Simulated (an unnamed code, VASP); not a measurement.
WS2: VASP beside the unnamed code

Contents of INCAR:

```
SYSTEM = WS2
ALGO = Normal
DIPOL = 0.5 0.5 0.399
EDIFF = 1E-6
ENCUT = 400
GGA = PE
GGA_COMPAT = .False.
IDIPOL = 3
ISIF = 2
ISMEAR = 0
IVDW = 12
LASPH = .True.
LCHARG = .False.
LDIPOL = .True.
LREAL = .False.
LWAVE = .False.
NBANDS = 35
NELM = 120
NELMDL = -8
PREC = Accurate
SIGMA = 0.05
```

The input KPOINTS:

```
k-points
0
Gamma
  9 9 1
  0 0 0
```

POSCAR

```
WS2
1.0
    3.1595943651      0.0000000000      0.0000000000
   -1.5797971825      2.7362889858      0.0000000000
    0.0000000000      0.0000000000     23.8037626951
W S
2 4
Direct
    0.0000000000      0.0000000000      0.2552512706
    1.0000000000      2.0000000000      0.5426798354
    0.3333333333      0.6666666667      0.3214567985
    0.3333333333      0.6666666667      0.1890457428
    0.6666666667      1.3333333333      0.6088853632
    0.6666666667      1.3333333333      0.4764743076
```

Input for the unnamed code:

```yaml
crystal:
  lattice:
    - [3.1595943651, 0.0, 0.0]
    - [-1.5797971825, 2.7362889858, 0.0]
    - [0.0, 0.0, 23.8037626951]
  atoms:
    - { symbol: W, position: [0.0, 0.0, 0.2552512706] }
    - { symbol: S, position: [0.3333333333, 0.6666666667, 0.3214567985] }
    - { symbol: S, position: [0.3333333333, 0.6666666667, 0.1890457428] }
    - { symbol: W, position: [1.0, 2.0, 0.5426798354] }
    - { symbol: S, position: [0.6666666667, 1.3333333333, 0.6088853632] }
    - { symbol: S, position: [0.6666666667, 1.3333333333, 0.4764743076] }
basis:
  ecutwfc: 420
kpoints:
  mp_grid: { grid: [9, 9, 1] }
hamiltonian:
  xc: pbe
  pseudopotentials: { kind: paw, paw: { folder: soft_1 } }
  dispersion: d3bj
scf:
  occupations: { method: gaussian, width: 0.05 }
output:
  forces: true
  eigenvalues: true
efield:
  axis: 3
  dipole_correction: true
  ramp_width: 0.04
```

Alike in both runs: task single point; functional PBE; dispersion D3(BJ); k mesh 9 × 9 × 1; occupations gaussian, width 0.05 eV; no spin polarisation.

```csv
,VASP,unnamed code
version,VASP 6.6.1,unnamed code
potentials or method,"VASP PAW PBE potentials, release 64 (W_sv, S), cutoff 400 eV","scalar-relativistic, plane waves, PAW"
valence electrons in the cell,52,52
```

```tsv
	VASP	unnamed code	unnamed code less VASP
gap on the k mesh at the Fermi level (eV)	1.83	1.82	-0.014
least direct gap on the mesh (eV)	1.92	1.92	-0.003
rms of the force components (eV/Å)	0.028	0.027	-0.0007
```

Spin-orbit coupling is off throughout.

Cost of the runs:

|  | VASP | unnamed code |
| --- | --- | --- |
| wall time | not given | 11 s |
| run on | 1 core | 1 thread |
| processor | Intel Xeon 8259CL | Arm Neoverse V2 |
| launch command | `mpirun -np 1 vasp_std > vasp.out` | `dft run input.yaml --threads 1 --pin off --max-ram 3072MiB --backend cpu --events-out ev --progress --plain --runs-dir out` |

Each time is that of a single run on a shared host, so it is rough. A run may also have computed things that aren't shown. The unnamed code was a development build.
